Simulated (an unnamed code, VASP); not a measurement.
K2TiF6: VASP beside the unnamed code

```
CELL_PARAMETERS angstrom
5.70107 0.00000 0.00000
-2.85054 4.93727 0.00000
0.00000 0.00000 4.60275
ATOMIC_POSITIONS crystal
K 0.33333 0.66667 0.70033
K 0.66667 0.33333 0.29967
Ti 0.00000 0.00000 0.00000
F 0.15759 0.84241 0.22655
F 0.15759 0.31518 0.22655
F 0.68482 0.84241 0.22655
F 0.84241 0.15759 0.77345
F 0.31518 0.15759 0.77345
F 0.84241 0.68482 0.77345
```

Alike in both runs: functional r2SCAN; k mesh 6 × 6 × 6; occupations gaussian, width 0.02 eV; no spin polarisation.

The unnamed code relaxed the structure, and its values are those at the end. VASP's run is a single point on that final structure, the one shown.

```csv
,VASP,unnamed code
version,VASP 6.6.1,unnamed code
potentials or method,"VASP PAW PBE potentials, release 64 (K_sv, Ti_sv, F)","scalar-relativistic, plane waves, PAW"
plane-wave cutoff (eV),520,500
valence electrons in the cell,72,72
```

The unnamed code gave:

```
gap on the k mesh at the Fermi level (eV) : 5.48
least direct gap on the mesh (eV)         : 5.48
pressure (GPa)                            : 0.0
rms of the force components (eV/Å)        : 0.000
```

Question: Which values does VASP return?

Answer: gap on the k mesh at the Fermi level (eV): 5.49; least direct gap on the mesh (eV): 5.50; pressure (GPa): 0.4; rms of the force components (eV/Å): 0.070.

VASP's potentials were made for PBE, not for r2SCAN.

How long it took:

- unnamed code: 47 s of wall time on 2 threads of an Arm Neoverse V2, started by `dft run input.yaml --threads 2 --pin off --max-ram 5120MiB --backend cpu --events-out ev --progress --plain --runs-dir out`.

Each time is that of a single run on a shared host, so it is rough. The unnamed code's time covers its whole relaxation, of 4 steps. The unnamed code was a development build.
